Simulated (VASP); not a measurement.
# Ga (Cmce) in VASP: a series of runs

The runs below take Ga through single point, with PBEsol.

All numbers are computed with VASP 6.6.1; they aren't measurements. Logs are shortened: lines on timing, memory, paths and dates and some standing lists are left out, and cuts for length are marked.

## (1) The cell of the first run

It takes space group Cmce (No. 64, orthorhombic). The conventional cell has a = 4.523 Å, b = 7.661 Å, c = 4.524 Å, α = 90.00°, β = 90.00°, γ = 90.00°. Within 3.3 Å of Ga (site symmetry m) lie 7 Ga at 2.48 to 2.79 Å.

## (2) Single point, PBEsol

INCAR reads:

```
SYSTEM = Ga
PREC = Accurate
ENCUT = 520
EDIFF = 1E-6
ISMEAR = 0
SIGMA = 0.1
LREAL = .False.
LASPH = .True.
NELM = 80
ALGO = Fast
ISIF = 2
LWAVE = .False.
LCHARG = .False.
GGA = PS
NBANDS = 34
```

KPOINTS reads:

```
Automatic mesh
0
Gamma
  6 6 4
  0 0 0
```

POSCAR reads:

```
Ga
1.0
    2.2615000000     -3.8305000000      0.0000000000
    2.2615000000      3.8305000000      0.0000000000
    0.0000000000      0.0000000000      4.5240000000
Ga
4
Direct
    0.8451000000      0.1549000000      0.0810000000
    0.6549000000      0.3451000000      0.5810000000
    0.1549000000      0.8451000000      0.9190000000
    0.3451000000      0.6549000000      0.4190000000
```

Potentials or basis: VASP PAW PBE potentials, release 64 (Ga_d).

Launch:

```sh
> cat potpaw_PBE.64/Ga_d/POTCAR > POTCAR
> mpirun -np 1 vasp_std > vasp.out
```

OUTCAR:

```text
SYSTEM = Ga
   PREC = Accurate
   ENCUT = 520
   EDIFF = 1E-6
   ISMEAR = 0
   LREAL = .False.
   LASPH = .True.
   NELM = 80
   ISIF = 2
   GGA = PS

 ion  position               nearest neighbor table
   1  0.845  0.155  0.081-   3 2.48   2 2.69   2 2.69   4 2.73   4 2.73   3 2.79   3 2.79
   2  0.655  0.345  0.581-   4 2.48   1 2.69   1 2.69   3 2.73   3 2.73   4 2.79   4 2.79
   3  0.155  0.845  0.919-   1 2.48   4 2.69   4 2.69   2 2.73   2 2.73   1 2.79   1 2.79
   4  0.345  0.655  0.419-   2 2.48   3 2.69   3 2.69   1 2.73   1 2.73   2 2.79   2 2.79

  LATTYP: Found a base centered orthorhombic cell.
 ALAT       =     4.5230000000
 B/A-ratio  =     1.6937873093
 C/A-ratio  =     1.0002210922

  Lattice vectors:

 A1 = (   2.2615000000,  -3.8305000000,   0.0000000000)
 A2 = (   2.2615000000,   3.8305000000,   0.0000000000)
 A3 = (   0.0000000000,   0.0000000000,   4.5240000000)

Analysis of symmetry for initial positions (statically):
=====================================================================
 Subroutine PRICEL returns:
 Original cell was already a primitive cell.

 Routine SETGRP: Setting up the symmetry group for a
 base centered orthorhombic supercell.

 Subroutine GETGRP returns: Found  8 space group operations
 (whereof  4 operations were pure point group operations)
 out of a pool of  8 trial point group operations.

The static configuration has the point symmetry C_2h.
 The point group associated with its full space group is D_2h.

Analysis of symmetry for dynamics (positions and initial velocities):
=====================================================================
 Subroutine PRICEL returns:
 Original cell was already a primitive cell.

 Routine SETGRP: Setting up the symmetry group for a
 base centered orthorhombic supercell.

 Subroutine GETGRP returns: Found  8 space group operations
 (whereof  4 operations were pure point group operations)
 out of a pool of  8 trial point group operations.

The dynamic configuration has the point symmetry C_2h.
 The point group associated with its full space group is D_2h.

 Subroutine INISYM returns: Found  8 space group operations
 (whereof  4 operations are pure point group operations),
 and found     1 'primitive' translations

----------------------------------------------------------------------------------------

                                     Primitive cell

  volume of cell :      78.3799

  direct lattice vectors                    reciprocal lattice vectors
[... 93 lines left out ...]
   EDIFFG = 0.1E-04   stopping-criterion for IOM
   NSW    =      0    number of steps for IOM
   IBRION =     -1    ionic relax: 0-MD 1-quasi-New 2-CG
   NFREE  =      0    steps in history (QN), initial steepest desc. (CG)
   ISIF   =      2    stress and relaxation
   ISYM   =      2    0-nonsym 1-usesym 2-fastsym
   POTIM  = 0.5000    time-step for ionic-motion
   TEBEG  =    0.0;   TEEND  =   0.0 temperature during run
   PSTRESS=    0.0 pullay stress
   NELECT =      52.0000    total number of electrons
   NUPDOWN=      -1.0000    fix difference up-down
   EMIN   =  10.00;   EMAX   =-10.00  energy-range for DOS
   EFERMI =   0.00;   METHOD = LEGACY
   ISMEAR =     0;   SIGMA  =   0.10  broadening in eV -4-tet -1-fermi 0-gaus
   EFERMI_NEDOS =   21; number of points for ismear=-14 and -15
   IALGO  =     68    algorithm
   IMIX   =      4    mixing-type and parameters
     AMIX     =   0.40;   BMIX     =  1.00
     AMIX_MAG =   1.60;   BMIX_MAG =  1.00
  volume/ion in A,a.u.               =      19.59       132.23
  Fermi-wavevector in a.u.,A,eV,Ry     =   1.427823  2.698194 27.737908  2.038679
  Thomas-Fermi vector in A             =   2.547951
   LORBIT       =      0    0 simple, 1 ext, 2 COOP (PROOUT), +10 PAW based schemes
   GGA     = PS    functional components
   LHFCALC =     F    Hartree Fock is set to
   AEXX    =    0.0000 exact exchange contribution
   IVDW    =     0    specifies the selected vdW correction
   LEPSILON=     F    determine dielectric tensor
   LRPA    =     F    only Hartree local field effects (RPA)
 non-spin polarized calculation
 RMM-DIIS sequential band-by-band and
 Gauss-broadening in eV      SIGMA  =   0.10
  energy-cutoff  :      520.00
  volume of cell :       78.38
 maximum number of plane-waves:      2131
 NGX is ok and might be reduce to    36

 number of electron      52.0000010 magnetization

 Free energy of the ion-electron system (eV)
  ---------------------------------------------------
  ext. energy  EPLUGINS =         0.00000000
  ---------------------------------------------------
  free energy    TOTEN  =       -13.45187136 eV

  energy without entropy =      -13.44757820  energy(sigma->0) =      -13.44972478

 E-fermi :   4.8302     XC(G=0): -10.8026

 val. band max:        4.7848288641   @ k =   0.1667   0.0000   0.2500
 cond. band min:       4.9015582901   @ k =   0.0000   0.0000   0.5000
 fundamental gap:      0.1167294260
 Fermi energy:         4.8301869961

 k-point     1 :       0.0000    0.0000    0.0000
  band No.  band energies     occupation
      1     -10.2126      2.00000
      2     -10.2117      2.00000
      3     -10.1872      2.00000
      4     -10.1647      2.00000
      5     -10.1339      2.00000
      6     -10.1097      2.00000
[... 877 lines left out ...]
     33      12.5619      0.00000
     34      13.4355      0.00000

 [... further k-points ...]

------------------------ aborting loop because EDIFF is reached ----------------------------------------

  FORCE on cell =-STRESS in cart. coord.  units (eV):
  Direction    XX          YY          ZZ          XY          YZ          ZX
  --------------------------------------------------------------------------------------
  -------------------------------------------------------------------------------------
  Total       -0.9669172     -0.5487098     -0.6342052      0.0000000      0.0000000      0.0000000
  in kB      -19.7649271    -11.2162740    -12.9639010      0.0000000      0.0000000      0.0000000
  external PRESSURE =     -14.6483673 kB  Pullay stress =       0.0000000 kB

 VOLUME and BASIS-vectors are now :
 -----------------------------------------------------------------------------
  energy-cutoff  :      520.00
  volume of cell :       78.38
      direct lattice vectors                 reciprocal lattice vectors
     2.261500000 -3.830500000  0.000000000     0.221092195 -0.130531262  0.000000000
     2.261500000  3.830500000  0.000000000     0.221092195  0.130531262  0.000000000
     0.000000000  0.000000000  4.524000000     0.000000000  0.000000000  0.221043324

 POSITION                                       TOTAL-FORCE (eV/Angst)
 -----------------------------------------------------------------------------------
      2.26150     -2.64381      0.36644         0.000000      0.141616      0.045225
      2.26150     -1.18669      2.62844         0.000000     -0.141616      0.045225
      2.26150      2.64381      4.15756         0.000000     -0.141616     -0.045225
      2.26150      1.18669      1.89556         0.000000      0.141616     -0.045225
 -----------------------------------------------------------------------------------
    total drift:                               -0.000000     -0.000000      0.000000

  FREE ENERGIE OF THE ION-ELECTRON SYSTEM (eV)
  ---------------------------------------------------
  free  energy   TOTEN  =       -13.4518713616 eV

  energy  without entropy=      -13.4475781961  energy(sigma->0) =      -13.44972478
```

OSZICAR:

```text
N       E                     dE             d eps       ncg     rms          rms(c)
DAV:   1     0.353578469823E+03    0.35358E+03   -0.25591E+04  2756   0.287E+03
DAV:   2     0.300763979592E+02   -0.32350E+03   -0.31530E+03  2764   0.530E+02
DAV:   3    -0.122498511913E+02   -0.42326E+02   -0.41897E+02  2986   0.151E+02
DAV:   4    -0.136158347860E+02   -0.13660E+01   -0.13540E+01  3144   0.299E+01
DAV:   5    -0.136445445181E+02   -0.28710E-01   -0.28702E-01  3344   0.450E+00    0.267E+00
RMM:   6    -0.134878683699E+02    0.15668E+00   -0.31326E-01  3205   0.566E+00    0.138E+00
RMM:   7    -0.134547013590E+02    0.33167E-01   -0.76883E-02  3509   0.252E+00    0.369E-01
RMM:   8    -0.134515300816E+02    0.31713E-02   -0.12761E-02  3509   0.913E-01    0.349E-02
RMM:   9    -0.134518186943E+02   -0.28861E-03   -0.30791E-03  4312   0.463E-01    0.240E-02
RMM:  10    -0.134518543211E+02   -0.35627E-04   -0.48941E-04  3809   0.188E-01    0.937E-03
RMM:  11    -0.134518696114E+02   -0.15290E-04   -0.14827E-04  4283   0.900E-02    0.586E-03
RMM:  12    -0.134518701631E+02   -0.55174E-06   -0.30874E-05  3565   0.503E-02    0.181E-03
RMM:  13    -0.134518712464E+02   -0.10833E-05   -0.11289E-05  3108   0.233E-02    0.625E-04
RMM:  14    -0.134518713616E+02   -0.11517E-06   -0.14833E-06  1889   0.123E-02
   1 F= -.13451871E+02 E0= -.13449725E+02  d E =-.429317E-02
```

stdout:

```text
POSCAR found type information on POSCAR Ga
 POSCAR found :  1 types and       4 ions
 scaLAPACK will be used
 -----------------------------------------------------------------------------
|                                                                             |
|                                                                             |
|     You enforced a specific xc type in the INCAR file but a different       |
|     I HOPE YOU KNOW WHAT YOU ARE DOING!                                     |
|                                                                             |
 -----------------------------------------------------------------------------

 LDA part: xc-table for (Slater+PW92), standard interpolation
 POSCAR, INCAR and KPOINTS ok, starting setup
 FFT: planning ... GRIDC
 FFT: planning ... GRID_SOFT
 FFT: planning ... GRID
 WAVECAR not read
 entering main loop
WARNING in EDDRMM: call to ZHEGV failed, returncode =   6  3     31
```

Run time: 90 s. Hardware: 1 thread of Intel Xeon 8481C, shared host; peak memory 0.24 GiB.

Results:

```yaml
Free_energy: -13.4519 eV
Pressure: -1.5 GPa
Largest_force: 0.149 eV/Å
Band_gap_on_the_k_mesh: zero (bands 26 and 27 overlap by 1.18 eV)
```

Forces on the atoms (eV/Å):
```
Ga   0.000  0.142  0.045
Ga   0.000 -0.142  0.045
Ga   0.000 -0.142 -0.045
Ga   0.000  0.142 -0.045
```

Levels at points of the mesh, in eV from the Fermi level:
| k point | band 23 | band 24 | band 25 | band 26 | band 27 | band 28 | band 29 | band 30 |
| --- | --- | --- | --- | --- | --- | --- | --- | --- |
| (0.00, 0.00, 0.00) | -3.65 | -1.72 | -1.63 | -0.73 | 0.95 | 0.97 | 1.08 | 5.09 |
| (0.50, 0.00, 0.00) | -3.42 | -3.42 | -1.27 | -1.27 | 0.77 | 0.77 | 4.12 | 4.12 |
| (0.50, 0.50, 0.00) | -4.16 | -3.22 | -1.66 | -1.44 | 1.12 | 1.23 | 3.34 | 3.81 |
| (0.00, 0.00, 0.50) | -0.15 | -0.15 | 0.07 | 0.07 | 0.09 | 0.09 | 2.13 | 2.13 |
| (0.50, 0.00, 0.50) | -6.17 | -6.17 | -1.50 | -1.50 | 0.53 | 0.53 | 7.16 | 7.16 |
| (0.50, 0.50, 0.50) | -5.36 | -5.36 | -1.21 | -1.21 | -0.90 | -0.90 | 6.69 | 6.69 |

Caveat: the PAW data sets were made with another functional, which shifts forces and pressure a little.

## (3) Single point, PBEsol

This run uses another cell than the first one, of 19.06 Å³/atom.

INCAR reads:

```
SYSTEM = Ga
  PREC = Accurate
  ENCUT = 520
  EDIFF = 1E-6
  ISMEAR = 0
  SIGMA = 0.1
  LREAL = .False.
  LASPH = .True.
  NELM = 60
  ALGO = Fast
  ISIF = 2
  LWAVE = .False.
  LCHARG = .False.
  GGA = PS
  NBANDS = 34
```

KPOINTS reads:

```
Automatic mesh
0
Gamma
  12 12 10
  0 0 0
```

POSCAR reads:

```
Ga
1.0
    2.2354325003     -3.7968428702      0.0000000000
    2.2354325003      3.7968428702      0.0000000000
    0.0000000000      0.0000000000      4.4921754208
Ga
4
Direct
    0.8439926295      0.1560073705      0.0832062076
    0.6560073705      0.3439926295      0.5832062076
    0.1560073705      0.8439926295      0.9167937924
    0.3439926295      0.6560073705      0.4167937924
```

Potentials or basis: VASP PAW PBE potentials, release 64 (Ga_d).

Launch:

```sh
> cat potpaw_PBE.64/Ga_d/POTCAR > POTCAR
> mpirun -np 1 vasp_std > vasp.out
```

Wall time 9.1 min (1 thread of Intel Xeon 8481C, shared host); peak memory 0.56 GiB.

It converged, with:

```
Free energy            : -13.4138 eV
Pressure               : 0.0 GPa
Largest force          : 0.006 eV/Å
Band gap on the k mesh : zero (bands 26 and 27 overlap by 1.38 eV)
```

Forces in eV/Å, atoms in the order of the input:
```
Ga   0.000 -0.006 -0.001
Ga   0.000  0.006 -0.001
Ga   0.000  0.006  0.001
Ga   0.000 -0.006  0.001
```

Levels at points of the mesh, in eV from the Fermi level:
```
           k point  band 24  band 25  band 26  band 27  band 28  band 29
(0.00, 0.00, 0.00)    -1.74    -1.63    -0.72     0.95     1.02     1.12
(0.50, 0.00, 0.00)    -3.42    -1.38    -1.38     0.77     0.77     4.27
(0.50, 0.50, 0.00)    -3.33    -1.71    -1.56     1.12     1.23     3.49
(0.00, 0.00, 0.50)    -0.01     0.02     0.02     0.13     0.13     2.12
(0.50, 0.00, 0.50)    -6.33    -1.54    -1.54     0.57     0.57     7.39
(0.50, 0.50, 0.50)    -5.38    -1.27    -1.27    -0.90    -0.90     6.84
```

Caveat: the PAW data sets were made with another functional, which shifts forces and pressure a little.

The gap in the log of VASP goes by the Fermi energy; the results here count the filled bands.